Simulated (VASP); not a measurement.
# SnTeO in VASP: further runs

Aim: see how the results for SnTeO move with the level of theory and the settings. Levels: LDA, r2SCAN. Tasks: single point.

All numbers are computed with VASP 6.6.1; they aren't measurements. Logs are shortened: lines on timing, memory, paths and dates and some standing lists are left out, and cuts for length are marked.

## (1) The cell of the first run

The cell holds a slab with vacuum, 3 atoms: a = 3.310 Å, b = 3.310 Å, c = 32.007 Å, α = 90.00°, β = 90.00°, γ = 120.00°.

## (2) Single point, LDA

File INCAR:

```
PREC     = Accurate       # precision mode
ENCUT    = 520            # plane-wave cutoff, eV
EDIFF    = 1E-6           # SCF threshold, eV
ISMEAR   = -1             # smearing method
SIGMA    = 0.02           # smearing width, eV
LREAL    = False          # projectors in reciprocal space
LASPH    = True           # aspherical terms in the spheres
NELM     = 120            # most SCF steps
ALGO     = Normal         # electronic algorithm
ISIF     = 2              # what is computed and relaxed
LWAVE    = False          # write WAVECAR
LCHARG   = False          # write CHGCAR
LDIPOL   = True         
IDIPOL   = 3            
DIPOL    = 0.5 0.5 0.281
NBANDS   = 20             # bands
GGA_COMPAT= False        
NELMDL   = -8
```

File KPOINTS:

```
Automatic mesh
0
Gamma
  6 6 1
```

File POSCAR:

```
SnTeO
1.0
    3.3099415818      0.0000000000      0.0000000000
   -1.6549707909      2.8664934949      0.0000000000
    0.0000000000      0.0000000000     32.0067709418
Sn O Te
1 1 1
Direct
    0.0000000000      0.0000000000      0.3049829891
    0.3333333333      0.6666666667      0.3352721427
    0.6666666667      0.3333333333      0.2033163753
```

Potentials or basis: VASP PAW LDA potentials, release 64 (Sn_d, O, Te).

Launch:

```
$ cat potpaw_LDA.64/Sn_d/POTCAR potpaw_LDA.64/O/POTCAR potpaw_LDA.64/Te/POTCAR > POTCAR
$ mpirun -np 1 vasp_std > vasp.out
```

OUTCAR:

```text
PREC = Accurate
   ENCUT = 520
   EDIFF = 1E-6
   ISMEAR = -1
   LREAL = False
   LASPH = True
   NELM = 120
   ISIF = 2
   NELMDL = -8

 ion  position               nearest neighbor table
   1  0.000  0.000  0.305-   2 2.14   2 2.14   2 2.14
   2  0.333  0.667  0.335-   1 2.14   1 2.14   1 2.14
   3  0.667  0.333  0.203-

  LATTYP: Found a hexagonal cell.
 ALAT       =     3.3099415818
 C/A-ratio  =     9.6698899817

  Lattice vectors:

 A1 = (   3.3099415818,   0.0000000000,   0.0000000000)
 A2 = (  -1.6549707909,   2.8664934949,   0.0000000000)
 A3 = (   0.0000000000,   0.0000000000,  32.0067709418)

Analysis of symmetry for initial positions (statically):
=====================================================================
 Subroutine PRICEL returns:
 Original cell was already a primitive cell.

 Routine SETGRP: Setting up the symmetry group for a
 hexagonal supercell.

 Subroutine GETGRP returns: Found  6 space group operations
 (whereof  6 operations were pure point group operations)
 out of a pool of 24 trial point group operations.

The static configuration has the point symmetry C_3v.

Analysis of symmetry for dynamics (positions and initial velocities):
=====================================================================
 Subroutine PRICEL returns:
 Original cell was already a primitive cell.

 Routine SETGRP: Setting up the symmetry group for a
 hexagonal supercell.

 Subroutine GETGRP returns: Found  6 space group operations
 (whereof  6 operations were pure point group operations)
 out of a pool of 24 trial point group operations.

The dynamic configuration has the point symmetry C_3v.

 Subroutine INISYM returns: Found  6 space group operations
 (whereof  6 operations are pure point group operations),
 and found     1 'primitive' translations

----------------------------------------------------------------------------------------

                                     Primitive cell

  volume of cell :     303.6779

  direct lattice vectors                    reciprocal lattice vectors
     3.309941582  0.000000000  0.000000000     0.302120136  0.174429142  0.000000000
    -1.654970791  2.866493495  0.000000000     0.000000000  0.348858283  0.000000000
     0.000000000  0.000000000 32.006770942     0.000000000  0.000000000  0.031243389

  length of vectors
     3.309941582  3.309941582 32.006770942     0.348858283  0.348858283  0.031243389

  position of ions in fractional coordinates (direct lattice)
     0.000000000  0.000000000  0.304982989
     0.333333333  0.666666667  0.335272143
     0.666666667  0.333333333  0.203316375

  ion indices of the primitive-cell ions
   primitive index   ion index
                 1           1
                 2           2
                 3           3

----------------------------------------------------------------------------------------

 KPOINTS: Automatic mesh

Automatic generation of k-mesh.
 Grid dimensions read from file:
 generate k-points for:    6    6    1

 Generating k-lattice:

  Cartesian coordinates                     Fractional coordinates (reciprocal lattice)
     0.050353356  0.029071524  0.000000000     0.166666667  0.000000000  0.000000000
     0.000000000  0.058143047  0.000000000     0.000000000  0.166666667  0.000000000
     0.000000000  0.000000000  0.031243389     0.000000000  0.000000000  1.000000000

  Length of vectors
     0.058143047  0.058143047  0.031243389

  Shift w.r.t. Gamma in fractional coordinates (k-lattice)
     0.000000000  0.000000000  0.000000000

 Subroutine IBZKPT returns following result:
 ===========================================

 Found      7 irreducible k-points:

 Following reciprocal coordinates:
            Coordinates               Weight
  0.000000  0.000000  0.000000      1.000000
  0.166667  0.000000  0.000000      6.000000
  0.333333 -0.000000  0.000000      6.000000
  0.500000 -0.000000  0.000000      3.000000
  0.166667  0.166667  0.000000      6.000000
  0.333333  0.166667  0.000000     12.000000
  0.333333  0.333333  0.000000      2.000000
   k-points           NKPTS =      7   k-points in BZ     NKDIM =      7   number of bands    NBANDS=     20
   number of dos      NEDOS =    301   number of ions     NIONS =      3
   total plane-waves  NPLWV = 188160
   dimension x,y,z NGX =    28 NGY =   28 NGZ =  240
   dimension x,y,z NGXF=    56 NGYF=   56 NGZF=  480
   ions per type =               1   1   1
   NGX,Y,Z   is equivalent  to a cutoff of  14.06, 14.06, 12.47 a.u.
   NGXF,Y,Z  is equivalent  to a cutoff of  28.13, 28.13, 24.93 a.u.
 SYSTEM =  unknown system
   PREC   = accura    normal or accurate (medium, high low for compatibility)
   ISTART =      0    job   : 0-new  1-cont  2-samecut
   ICHARG =      2    charge: 1-file 2-atom 10-const
   ISPIN  =      1    spin polarized calculation?
   LNONCOLLINEAR =      F non collinear calculations
   LSORBIT =      F    spin-orbit coupling
   LASPH  =      T    aspherical Exc in radial PAW
   ENCUT  =  520.0 eV  38.22 Ry    6.18 a.u.   6.15  6.15 59.51*2*pi/ulx,y,z
   NELM   =    120;   NELMIN=  2; NELMDL= -8     # of ELM steps
   EDIFF  = 0.1E-05   stopping-criterion for ELM
   LREAL  =      F    real-space projection
   EDIFFG = 0.1E-04   stopping-criterion for IOM
   NSW    =      0    number of steps for IOM
   IBRION =     -1    ionic relax: 0-MD 1-quasi-New 2-CG
   NFREE  =      0    steps in history (QN), initial steepest desc. (CG)
   ISIF   =      2    stress and relaxation
   ISYM   =      2    0-nonsym 1-usesym 2-fastsym
   POTIM  = 0.5000    time-step for ionic-motion
   TEBEG  =    0.0;   TEEND  =   0.0 temperature during run
   PSTRESS=    0.0 pullay stress
   NELECT =      26.0000    total number of electrons
   NUPDOWN=      -1.0000    fix difference up-down
   EMIN   =  10.00;   EMAX   =-10.00  energy-range for DOS
   EFERMI =   0.00;   METHOD = LEGACY
   ISMEAR =    -1;   SIGMA  =   0.02  broadening in eV -4-tet -1-fermi 0-gaus
   EFERMI_NEDOS =   21; number of points for ismear=-14 and -15
   IALGO  =     38    algorithm
   IMIX   =      4    mixing-type and parameters
     AMIX     =   0.40;   BMIX     =  1.00
     AMIX_MAG =   1.60;   BMIX_MAG =  1.00
  volume/ion in A,a.u.               =     101.23       683.11
  Fermi-wavevector in a.u.,A,eV,Ry     =   0.721542  1.363517  7.083502  0.520623
  Thomas-Fermi vector in A             =   1.811276
   LORBIT       =      0    0 simple, 1 ext, 2 COOP (PROOUT), +10 PAW based schemes
   GGA     = CA    functional components
   LHFCALC =     F    Hartree Fock is set to
   AEXX    =    0.0000 exact exchange contribution
   IVDW    =     0    specifies the selected vdW correction
   LEPSILON=     F    determine dielectric tensor
   LRPA    =     F    only Hartree local field effects (RPA)
 non-spin polarized calculation
  energy-cutoff  :      520.00
  volume of cell :      303.68
 maximum number of plane-waves:      8220
 NGX is ok and might be reduce to    28
   NGX = 13   NGY = 13   NGZ =119

 dipolmoment           0.000000      0.000000     -0.015660 electrons x Angstroem

 number of electron      25.9999998 magnetization

 dipolmoment           0.000000      0.000000      0.039591 electrons x Angstroem

 Free energy of the ion-electron system (eV)
  ---------------------------------------------------
  ext. energy  EPLUGINS =         0.00000000
  ---------------------------------------------------
  free energy    TOTEN  =       -15.31356786 eV

  energy without entropy =      -15.30450831  energy(sigma->0) =      -15.30903809

 E-fermi :  -3.2937     XC(G=0):  -2.6125

 val. band max:       -3.4925156960   @ k =   0.3333  -0.0000   0.0000
 cond. band min:      -3.2869388368   @ k =   0.3333   0.1667   0.0000
 fundamental gap:      0.2055768591
 Fermi energy:        -3.2936662933

 k-point     1 :       0.0000    0.0000    0.0000
  band No.  band energies     occupation
      1     -24.5749      2.00000
      2     -24.5437      2.00000
      3     -24.5437      2.00000
      4     -24.3609      2.00000
      5     -24.3609      2.00000
      6     -22.0028      2.00000
      7     -15.8833      2.00000
      8     -10.6056      2.00000
      9      -6.4766      2.00000
     10      -6.4766      2.00000
     11      -6.4069      2.00000
     12      -4.8362      2.00000
     13      -1.3099      0.00000
     14       0.1321      0.00000
     15       0.1321      0.00000
     16       1.6410      0.00000
     17       2.4952      0.00000
     18       2.7136      0.00000
     19       3.1244      0.00000
     20       3.3832      0.00000

 k-point     2 :       0.1667    0.0000    0.0000
  band No.  band energies     occupation
      1     -24.7004      2.00000
      2     -24.4971      2.00000
      3     -24.4756      2.00000
      4     -24.3947      2.00000
      5     -24.3656      2.00000
      6     -21.7045      2.00000
      7     -15.4392      2.00000
      8     -10.4765      2.00000
      9      -7.3864      2.00000
     10      -6.6996      2.00000
     11      -6.0853      2.00000
     12      -4.2170      2.00000
     13      -2.5713      0.00000
     14      -0.6663      0.00000
     15      -0.4972      0.00000
     16       1.9959      0.00000
     17       2.3277      0.00000
     18       3.0000      0.00000
     19       3.1878      0.00000
     20       3.6184      0.00000

 k-point     3 :       0.3333   -0.0000    0.0000
  band No.  band energies     occupation
      1     -24.8878      2.00000
      2     -24.4692      2.00000
      3     -24.4221      2.00000
      4     -24.3640      2.00000
      5     -24.3551      2.00000
      6     -21.0792      2.00000
      7     -14.2317      2.00000
      8     -10.7161      2.00000
      9      -7.8054      2.00000
     10      -7.1287      2.00000
     11      -6.3361      2.00000
     12      -5.3419      2.00000
     13      -3.4925      1.99990
     14      -1.8110      0.00000
     15      -0.8925      0.00000
     16       1.2189      0.00000
     17       2.9868      0.00000
     18       3.3697      0.00000
     19       3.9116      0.00000
     20       4.1398      0.00000

 k-point     4 :       0.5000   -0.0000    0.0000
  band No.  band energies     occupation
      1     -24.9713      2.00000
      2     -24.4893      2.00000
      3     -24.4121      2.00000
      4     -24.3252      2.00000
      5     -24.3213      2.00000
      6     -20.7368      2.00000
      7     -13.2343      2.00000
      8     -11.1345      2.00000
      9      -8.3459      2.00000
     10      -7.3364      2.00000
     11      -7.3359      2.00000
     12      -4.7600      2.00000
     13      -3.6564      2.00000
     14      -2.2662      0.00000
     15      -1.5931      0.00000
     16       1.0291      0.00000
     17       2.8635      0.00000
     18       3.3291      0.00000
     19       3.6902      0.00000
     20       4.7992      0.00000

 k-point     5 :       0.1667    0.1667    0.0000
  band No.  band energies     occupation
      1     -24.8269      2.00000
      2     -24.4729      2.00000
      3     -24.4386      2.00000
      4     -24.3944      2.00000
      5     -24.3552      2.00000
      6     -21.2396      2.00000
      7     -14.6033      2.00000
      8     -10.5190      2.00000
      9      -7.7390      2.00000
     10      -7.2966      2.00000
     11      -5.5721      2.00000
     12      -4.9296      2.00000
     13      -3.5992      2.00000
     14      -2.7257      0.00000
     15       0.4346      0.00000
     16       0.7636      0.00000
     17       2.4995      0.00000
     18       2.8934      0.00000
     19       3.9913      0.00000
     20       4.1998      0.00000

 k-point     6 :       0.3333    0.1667    0.0000
  band No.  band energies     occupation
      1     -24.9363      2.00000
      2     -24.4618      2.00000
      3     -24.4363      2.00000
      4     -24.3710      2.00000
      5     -24.3238      2.00000
      6     -20.7321      2.00000
      7     -13.3305      2.00000
      8     -10.8782      2.00000
      9      -8.1738      2.00000
     10      -7.5175      2.00000
     11      -7.0648      2.00000
     12      -4.7937      2.00000
     13      -4.2028      2.00000
     14      -3.2869      0.83338
     15      -1.0177      0.00000
     16       1.3628      0.00000
     17       1.8039      0.00000
     18       3.4347      0.00000
     19       4.9711      0.00000
     20       5.4581      0.00000

 k-point     7 :       0.3333    0.3333    0.0000
  band No.  band energies     occupation
      1     -24.9406      2.00000
      2     -24.4573      2.00000
      3     -24.4066      2.00000
      4     -24.4030      2.00000
      5     -24.3414      2.00000
      6     -20.5460      2.00000
      7     -12.7630      2.00000
      8     -10.7381      2.00000
      9      -8.9679      2.00000
     10      -6.9979      2.00000
     11      -6.8379      2.00000
     12      -6.6127      2.00000
     13      -3.7757      2.00000
     14      -3.7134      2.00000
     15      -0.6477      0.00000
     16       0.0602      0.00000
     17       2.0958      0.00000
     18       3.8123      0.00000
     19       4.1904      0.00000
     20       5.7358      0.00000

------------------------ aborting loop because EDIFF is reached ----------------------------------------

 vacuum level on the upper side and lower side of the slab       (xc-potential included)         0.361        -0.443

  FORCE on cell =-STRESS in cart. coord.  units (eV):
  Direction    XX          YY          ZZ          XY          YZ          ZX
  --------------------------------------------------------------------------------------
  -------------------------------------------------------------------------------------
  Total       -1.7566594     -1.7566594     -0.4521415      0.0000000      0.0000000      0.0000000
  in kB       -9.2679780     -9.2679780     -2.3854581      0.0000000      0.0000000      0.0000000
  external PRESSURE =      -6.9738047 kB  Pullay stress =       0.0000000 kB

 VOLUME and BASIS-vectors are now :
 -----------------------------------------------------------------------------
  energy-cutoff  :      520.00
  volume of cell :      303.68
      direct lattice vectors                 reciprocal lattice vectors
     3.309941582  0.000000000  0.000000000     0.302120136  0.174429142  0.000000000
    -1.654970791  2.866493495  0.000000000     0.000000000  0.348858283  0.000000000
     0.000000000  0.000000000 32.006770942     0.000000000  0.000000000  0.031243389

 POSITION                                       TOTAL-FORCE (eV/Angst)
 -----------------------------------------------------------------------------------
      0.00000      0.00000      9.76152         0.000000      0.000000      0.076423
     -0.00000      1.91100     10.73098         0.000000     -0.000000     -0.158083
      1.65497      0.95550      6.50750        -0.000000     -0.000000      0.081660
 -----------------------------------------------------------------------------------
    total drift:                               -0.000000      0.000000     -0.000717

  FREE ENERGIE OF THE ION-ELECTRON SYSTEM (eV)
  ---------------------------------------------------
  free  energy   TOTEN  =       -15.3135678641 eV

  energy  without entropy=      -15.3045083116  energy(sigma->0) =      -15.30903809

 vacuum level on the upper side and lower side of the slab         2.986         2.207
```

Run time: 2.9 min. Hardware: 1 thread of Intel Xeon (Emerald Rapids), shared host; peak memory 0.36 GiB.

Results:

```yaml
Free_energy: -15.3136 eV
Largest_force: 0.158 eV/Å
Band_gap_on_the_k_mesh: zero (bands 13 and 14 overlap by 2.40 eV)
```

Forces on the atoms (eV/Å):
```
Sn   0.000  0.000  0.076
O    0.000  0.000 -0.158
Te   0.000  0.000  0.082
```

Caveat: the k points lie up to 0.37 Å⁻¹ apart, too coarse for converged energies and pressures of a metal; spin-orbit coupling is left out, which moves the levels of the heavy elements.

## (3) Single point, r2SCAN

POSCAR is that of step 2.

File INCAR.step1:

```
  PREC = Accurate
  ENCUT = 580
  ISMEAR = -1
  SIGMA = 0.02
  LREAL = False
  LASPH = True
  NELM = 120
  LDIPOL = True
  IDIPOL = 3
  DIPOL = 0.5 0.5 0.281
  NBANDS = 20
  GGA = PE
  ALGO = Normal
  EDIFF = 1E-5
  LWAVE = True
  LCHARG = False
  GGA_COMPAT = False
  NELMDL = -8
```

File INCAR.step2:

```
  PREC = Accurate
  ENCUT = 580
  EDIFF = 1E-6
  ISMEAR = -1
  SIGMA = 0.02
  LREAL = False
  LASPH = True
  NELM = 120
  ALGO = Normal
  ISIF = 2
  LWAVE = False
  LCHARG = True
  LDIPOL = True
  IDIPOL = 3
  DIPOL = 0.5 0.5 0.281
  METAGGA = R2SCAN
  LMIXTAU = True
  LELF = True
  LVHAR = True
  LVACPOTAV = True
  NBANDS = 20
  ISTART = 1
  GGA_COMPAT = False
```

KPOINTS is that of step 2.

Potentials or basis: VASP PAW PBE potentials, release 64 (Sn_d, O, Te).

Launch:

```
$ cat potpaw_PBE.64/Sn_d/POTCAR potpaw_PBE.64/O/POTCAR potpaw_PBE.64/Te/POTCAR > POTCAR
$ cp INCAR.step1 INCAR
$ mpirun -np 1 vasp_std > vasp.out
$ cp INCAR.step2 INCAR
$ mpirun -np 1 vasp_std > vasp.out
```

Wall time 14 min (1 thread of Intel Xeon 8481C, shared host); peak memory 0.54 GiB.

Results (log left out):

| Item | Value |
| --- | --- |
| Free energy | -57.4795 eV |
| Largest force | 0.143 eV/Å |
| Band gap on the k mesh | zero (bands 13 and 14 overlap by 2.86 eV) |
| Work function of the upper face | 6.06 eV |
| Work function of the lower face | 5.56 eV |

Forces in eV/Å, atoms in the order of the input:
```
Sn   0.000  0.000  0.048
O    0.000  0.000  0.096
Te   0.000  0.000 -0.143
```

Levels at points of the mesh, in eV from the Fermi level:
```tsv
k point	band 9	band 10	band 11	band 12	band 13	band 14	band 15	band 16	band 17	band 18
(0.00, 0.00, 0.00)	-3.47	-3.47	-3.29	-1.60	2.38	3.77	3.77	5.34	5.84	6.07
(0.50, 0.00, 0.00)	-5.27	-4.33	-4.33	-1.55	-0.37	1.18	1.90	4.87	6.70	7.26
```

Caveat: the k points lie up to 0.37 Å⁻¹ apart, too coarse for converged energies and pressures of a metal; the PAW data sets were made with another functional, which shifts forces and pressure a little; spin-orbit coupling is left out, which moves the levels of the heavy elements.

The gap in the log of VASP goes by the Fermi energy; the results here count the filled bands.